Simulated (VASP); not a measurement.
The system is MgCdF4.

```
Mg Cd F
1.0
     4.96705    0.00000    0.00000
    -2.48352    4.30159    0.00000
     0.00000    0.00000    4.07125
Mg Cd F
1 1 4
Direct
  0.00000 0.00000 0.00000
  0.33333 0.66667 0.00000
  0.66667 0.33333 0.00000
  0.99951 0.49975 0.50000
  0.50025 0.49975 0.50000
  0.50025 0.00049 0.50000
```

The cell was generated, and may not be a known phase.

```yaml
Program: VASP 6.6.1
Task: relaxation of cell and atoms
Functional: PBE
Potentials_or_basis: VASP PAW PBE potentials, release 64 (Mg, Cd, F)
Cutoff: 600 eV
k_mesh: 6 × 6 × 4
Occupations: gaussian, width 0.1 eV
Spin: no spin polarisation
```

At the start: pressure -6.0 GPa; volume 14.50 Å³/atom.

Task: Where does the relaxation end?

Result: Over 8 steps the energy falls by 108.0 meV/atom and the volume is 13.89 Å³/atom (-4.2 %); space group P-6m2 (No. 187, to 0.1 Å) before and after.

Step by step:
| step | energy change (eV) | largest force (eV/Å) | pressure (GPa) | volume (Å³) |
| --- | --- | --- | --- | --- |
| 1 | 0.0000 | 0.7996 | -6.00 | 86.99 |
| 2 | -0.5280 | 0.2780 | -0.16 | 80.19 |
| 3 | -0.5679 | 0.0579 | 2.52 | 78.26 |
| 4 | -0.5680 | 0.0355 | 2.79 | 78.08 |
| 5 | -0.6214 | 0.0941 | 1.54 | 80.14 |
| 6 | -0.6435 | 0.1529 | 0.48 | 82.28 |
| 7 | -0.6446 | 0.1679 | 0.24 | 82.84 |
| 8 | -0.6482 | 0.0136 | 0.04 | 83.31 |

Final structure:
```yaml
crystal:
  lattice:
    - [5.14907, 0.00000, 0.00000]
    - [-2.57453, 4.45922, 0.00000]
    - [0.00000, 0.00000, 3.62849]
  atoms:
    - { symbol: Mg, position: [0.00000, 0.00000, 0.00000] }
    - { symbol: Cd, position: [0.33333, 0.66667, 0.00000] }
    - { symbol: F, position: [0.66667, 0.33333, 0.00000] }
    - { symbol: F, position: [0.01701, 0.50851, 0.50000] }
    - { symbol: F, position: [0.49149, 0.50851, 0.50000] }
    - { symbol: F, position: [0.49149, 0.98299, 0.50000] }
```

Caveat: the k points lie up to 0.43 Å⁻¹ apart in the final cell, too coarse for converged energies and pressures of a metal.

Time and hardware: the PBE cell relaxation behind this (6 atoms in its input) took 7.7 min (wall time) on one MPI rank of AMD EPYC (Zen 3). Launch command: `mpirun -np 1 vasp_std > vasp.out`. The host was shared with other jobs.
